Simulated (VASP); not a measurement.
# Ti2Pt3 (Pm-3m) in VASP: single point with PBE

Aim: the single point of Ti2Pt3 with PBE.

All numbers are computed with VASP 6.6.1; they aren't measurements. Logs are shortened: lines on timing, memory, paths and dates and some standing lists are left out, and cuts for length are marked.

## 1. The cell of the first run

It takes space group Pm-3m (No. 221, cubic). The conventional cell has a = 4.649 Å, b = 4.649 Å, c = 4.649 Å, α = 90.00°, β = 90.00°, γ = 90.00°. Within 3.1 Å of Ti (site symmetry m-3m) lie 6 Pt at 2.32 Å. Within 4.3 Å of Ti (site symmetry m-3m) lie 12 Pt at 3.29 Å and 8 Ti at 4.03 Å. Pt (site symmetry 4/mmm) has 2 Ti at 2.32 Å within 3.1 Å.

The cell was generated, and may not be a known phase.

## 2. Single point, PBE

The input, INCAR:

```
ALGO     = All            # electronic algorithm
EDIFF    = 1E-6           # SCF threshold, eV
ENCUT    = 550            # plane-wave cutoff, eV
GGA      = PE             # functional
GGA_COMPAT= F            
ISEARCH  = 1            
ISIF     = 2              # what is computed and relaxed
ISMEAR   = 0              # smearing method
KPAR     = 4            
LASPH    = T              # aspherical terms in the spheres
LCHARG   = T              # write CHGCAR
LREAL    = F              # projectors in reciprocal space
LVHAR    = T            
LWAVE    = F              # write WAVECAR
NBANDS   = 35             # bands
NELM     = 300            # most SCF steps
PREC     = Accurate       # precision mode
SIGMA    = 0.1            # smearing width, eV
```

The input, KPOINTS:

```
k-points
0
Gamma
  8 8 8
```

The input, POSCAR:

```
Ti2Pt3
1.0
    4.6492488985      0.0000000000      0.0000000000
    0.0000000000      4.6492488985      0.0000000000
    0.0000000000      0.0000000000      4.6492488985
Ti Pt
2 3
Direct
    0.5000000000      0.5000000000      0.5000000000
    0.0000000000      0.0000000000      0.0000000000
    0.0000000000      0.5000000000      0.5000000000
    0.5000000000      0.0000000000      0.5000000000
    0.5000000000      0.5000000000      0.0000000000
```

Potentials or basis: VASP PAW PBE potentials, release 64 (Ti_sv, Pt).

Started as:

```
> cat potpaw_PBE.64/Ti_sv/POTCAR potpaw_PBE.64/Pt/POTCAR > POTCAR
> mpirun -np 4 vasp_std > vasp.out
```

OUTCAR:

```text
EDIFF = 1E-6
   ENCUT = 550
   GGA = PE
   ISIF = 2
   ISMEAR = 0
   LASPH = T
   LREAL = F
   NELM = 300
   PREC = Accurate

 ion  position               nearest neighbor table
   1  0.500  0.500  0.500-   3 2.32   4 2.32   5 2.32   5 2.32   4 2.32   3 2.32
   2  0.000  0.000  0.000-
   3  0.000  0.500  0.500-   1 2.32   1 2.32   5 3.29   5 3.29   4 3.29   4 3.29   4 3.29   5 3.29
                             5 3.29   4 3.29
   4  0.500  0.000  0.500-   1 2.32   1 2.32   5 3.29   5 3.29   3 3.29   3 3.29   5 3.29   5 3.29
                             3 3.29   3 3.29
   5  0.500  0.500  0.000-   1 2.32   1 2.32   4 3.29   3 3.29   3 3.29   4 3.29   4 3.29   4 3.29
                             3 3.29   3 3.29

  LATTYP: Found a simple cubic cell.
 ALAT       =     4.6492488985

  Lattice vectors:

 A1 = (   4.6492488985,   0.0000000000,   0.0000000000)
 A2 = (   0.0000000000,   4.6492488985,   0.0000000000)
 A3 = (   0.0000000000,   0.0000000000,   4.6492488985)

Analysis of symmetry for initial positions (statically):
=====================================================================
 Subroutine PRICEL returns:
 Original cell was already a primitive cell.

 Routine SETGRP: Setting up the symmetry group for a
 simple cubic supercell.

 Subroutine GETGRP returns: Found 48 space group operations
 (whereof 48 operations were pure point group operations)
 out of a pool of 48 trial point group operations.

The static configuration has the point symmetry O_h .

Analysis of symmetry for dynamics (positions and initial velocities):
=====================================================================
 Subroutine PRICEL returns:
 Original cell was already a primitive cell.

 Routine SETGRP: Setting up the symmetry group for a
 simple cubic supercell.

 Subroutine GETGRP returns: Found 48 space group operations
 (whereof 48 operations were pure point group operations)
 out of a pool of 48 trial point group operations.

The dynamic configuration has the point symmetry O_h .

 Subroutine INISYM returns: Found 48 space group operations
 (whereof 48 operations are pure point group operations),
 and found     1 'primitive' translations

----------------------------------------------------------------------------------------

                                     Primitive cell
[... 90 lines left out ...]
   ICHARG =      2    charge: 1-file 2-atom 10-const
   ISPIN  =      1    spin polarized calculation?
   LNONCOLLINEAR =      F non collinear calculations
   LSORBIT =      F    spin-orbit coupling
   LASPH  =      T    aspherical Exc in radial PAW
   ENCUT  =  550.0 eV  40.42 Ry    6.36 a.u.   8.89  8.89  8.89*2*pi/ulx,y,z
   NELM   =    300;   NELMIN=  2; NELMDL= -5     # of ELM steps
   EDIFF  = 0.1E-05   stopping-criterion for ELM
   LREAL  =      F    real-space projection
   EDIFFG = 0.1E-04   stopping-criterion for IOM
   NSW    =      0    number of steps for IOM
   IBRION =     -1    ionic relax: 0-MD 1-quasi-New 2-CG
   NFREE  =      0    steps in history (QN), initial steepest desc. (CG)
   ISIF   =      2    stress and relaxation
   ISYM   =      2    0-nonsym 1-usesym 2-fastsym
   POTIM  = 0.5000    time-step for ionic-motion
   TEBEG  =    0.0;   TEEND  =   0.0 temperature during run
   PSTRESS=    0.0 pullay stress
   NELECT =      54.0000    total number of electrons
   NUPDOWN=      -1.0000    fix difference up-down
   EMIN   =  10.00;   EMAX   =-10.00  energy-range for DOS
   EFERMI =   0.00;   METHOD = LEGACY
   ISMEAR =     0;   SIGMA  =   0.10  broadening in eV -4-tet -1-fermi 0-gaus
   EFERMI_NEDOS =   21; number of points for ismear=-14 and -15
   IALGO  =     58    algorithm
   IMIX   =      4    mixing-type and parameters
     AMIX     =   0.40;   BMIX     =  1.00
     AMIX_MAG =   1.60;   BMIX_MAG =  1.00
  volume/ion in A,a.u.               =      20.10       135.64
  Fermi-wavevector in a.u.,A,eV,Ry     =   1.330934  2.515101 24.101172  1.771386
  Thomas-Fermi vector in A             =   2.459984
   LORBIT       =      0    0 simple, 1 ext, 2 COOP (PROOUT), +10 PAW based schemes
   GGA     = PE    functional components
   LHFCALC =     F    Hartree Fock is set to
   AEXX    =    0.0000 exact exchange contribution
   IVDW    =     0    specifies the selected vdW correction
   LEPSILON=     F    determine dielectric tensor
   LRPA    =     F    only Hartree local field effects (RPA)
 non-spin polarized calculation
 Gauss-broadening in eV      SIGMA  =   0.10
  energy-cutoff  :      550.00
  volume of cell :      100.50
 maximum number of plane-waves:      3016
 NGX is ok and might be reduce to    36

 number of electron      53.9999997 magnetization

 Free energy of the ion-electron system (eV)
  ---------------------------------------------------
  ext. energy  EPLUGINS =         0.00000000
  ---------------------------------------------------
  free energy    TOTEN  =       -32.04163676 eV

  energy without entropy =      -32.00493607  energy(sigma->0) =      -32.02328641

 E-fermi :   7.2491     XC(G=0): -11.2073

 val. band max:        7.2448104161   @ k =   0.0000   0.0000   0.0000
 cond. band min:       7.2513968731   @ k =   0.3750   0.1250   0.0000
 fundamental gap:      0.0065864570
 Fermi energy:         7.2491369065

 k-point     1 :       0.0000    0.0000    0.0000
  band No.  band energies     occupation
      1     -51.0327      2.00000
      2     -50.2315      2.00000
      3     -27.2261      2.00000
      4     -27.2261      2.00000
      5     -27.2261      2.00000
      6     -26.5314      2.00000
[... 901 lines left out ...]
     34       8.6407      0.00000
     35       9.1709      0.00000

 [... further k-points ...]
[... 5 lines left out ...]
  --------------------------------------------------------------------------------------
  -------------------------------------------------------------------------------------
  Total        0.1016513      0.1016513      0.1016513     -0.0000000      0.0000000     -0.0000000
  in kB        1.6205980      1.6205980      1.6205980     -0.0000000      0.0000000     -0.0000000
  external PRESSURE =       1.6205980 kB  Pullay stress =       0.0000000 kB

 VOLUME and BASIS-vectors are now :
 -----------------------------------------------------------------------------
  energy-cutoff  :      550.00
  volume of cell :      100.50
      direct lattice vectors                 reciprocal lattice vectors
     4.649248898  0.000000000  0.000000000     0.215088506  0.000000000  0.000000000
     0.000000000  4.649248898  0.000000000     0.000000000  0.215088506  0.000000000
     0.000000000  0.000000000  4.649248898     0.000000000  0.000000000  0.215088506

 POSITION                                       TOTAL-FORCE (eV/Angst)
 -----------------------------------------------------------------------------------
      2.32462      2.32462      2.32462         0.000000      0.000000      0.000000
      0.00000      0.00000      0.00000         0.000000      0.000000      0.000000
      0.00000      2.32462      2.32462         0.000000      0.000000      0.000000
      2.32462      0.00000      2.32462         0.000000      0.000000      0.000000
      2.32462      2.32462      0.00000         0.000000      0.000000      0.000000
 -----------------------------------------------------------------------------------
    total drift:                                0.000000      0.000000      0.000000

  FREE ENERGIE OF THE ION-ELECTRON SYSTEM (eV)
  ---------------------------------------------------
  free  energy   TOTEN  =       -32.0416367581 eV

  energy  without entropy=      -32.0049294638  energy(sigma->0) =      -32.02328311
```

OSZICAR:

```text
N       E                     dE             d eps       ncg     rms           ort
DAV:   1     0.587651087651E+03    0.58765E+03   -0.28852E+04  1225   0.180E+03
[... 15 lines left out ...]
CGA:  78    -0.320416295787E+02   -0.22120E-05   -0.22220E-05  1225   0.504E-05   0.709E-06
 trl  79    -0.320416322795E+02   -0.27008E-05   -0.28019E-05  1225   0.535E-05  -0.111E-05
CGA:  80    -0.320416323552E+02   -0.27765E-05   -0.28019E-05  1225   0.598E-05  -0.103E-06
CGA:  81    -0.320416333226E+02   -0.96740E-06   -0.91572E-06  1225   0.100E-04  -0.597E-06
CGA:  82    -0.320416349185E+02   -0.15960E-05   -0.15664E-05  1225   0.464E-05  -0.463E-06
CGA:  83    -0.320416360175E+02   -0.10990E-05   -0.11065E-05  1225   0.783E-05  -0.345E-06
CGA:  84    -0.320416367581E+02   -0.74059E-06   -0.69299E-06  1225   0.469E-05  -0.369E-06
   1 F= -.32041637E+02 E0= -.32023283E+02  d E =-.367073E-01
```

It took 2 min on 4 MPI ranks of AMD EPYC 9R45 (Zen 5), shared host; peak memory 0.36 GiB.

What came out:

- Free energy: -32.0416 eV
- Pressure: 0.2 GPa
- Band gap on the k mesh: zero (bands 27 and 28 overlap by 1.43 eV)

Caveat: spin-orbit coupling is left out, which moves the levels of the heavy elements.
